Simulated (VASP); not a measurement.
Set up this calculation in VASP 6.6.1, as the native input.

```
Task                   : single point
Functional             : PBE
Potentials or basis    : VASP PAW PBE potentials, release 64 (Be, Cd_sv_GW, S)
Cutoff                 : 630 eV
k mesh                 : 10 × 10 × 6
Occupations            : gaussian, width 0.1 eV
Spin                   : no spin polarisation
Dipole correction      : no
Further INCAR settings : ALGO = Normal; EDIFF = 1e-06; NBANDS = 46
```

The structure of BeCd3S2 lies in POSCAR:

```
BeCd3S2
1.0
    2.4837891930     -4.3926705975      0.0000000000
    2.4837891930      4.3926705975      0.0000000000
    0.0000000000      0.0000000000      6.3169355581
Be Cd S
1 3 2
Direct
    0.0000000000      0.0000000000      0.0000000000
    0.5000000000      0.5000000000      0.5000000000
    0.6683422718      0.3316577282      0.0000000000
    0.3316577282      0.6683422718      0.0000000000
    0.5000000000      0.0000000000      0.5000000000
    0.0000000000      0.5000000000      0.5000000000
```

The cell was generated, and may not be a known phase.

One way to write it, as run:

INCAR

```
SYSTEM = BeCd3S2
ALGO = Normal
EDIFF = 1E-6
ENCUT = 630
GGA = PE
GGA_COMPAT = .FALSE.
ISIF = 2
ISMEAR = 0
LASPH = .TRUE.
LCHARG = .FALSE.
LREAL = .FALSE.
LWAVE = .FALSE.
NBANDS = 46
NELM = 120
PREC = Accurate
SIGMA = 0.1
```

KPOINTS

```
k-points
0
G
  10 10 6
  0 0 0
```

Potentials or basis: VASP PAW PBE potentials, release 64 (Be, Cd_sv_GW, S).

The run is started by

```sh
$ cat potpaw_PBE.64/Be/POTCAR potpaw_PBE.64/Cd_sv_GW/POTCAR potpaw_PBE.64/S/POTCAR > POTCAR
$ mpirun -np 1 vasp_std > vasp.out
```

It gave:

```
Pressure               : -0.1 GPa
Band gap on the k mesh : zero (bands 37 and 38 overlap by 2.66 eV)
```

It took 15 min on 1 thread of Intel(R) Xeon(R) 6975P-C (Granite Rapids), with other jobs on the host, peak memory 0.97 GiB.
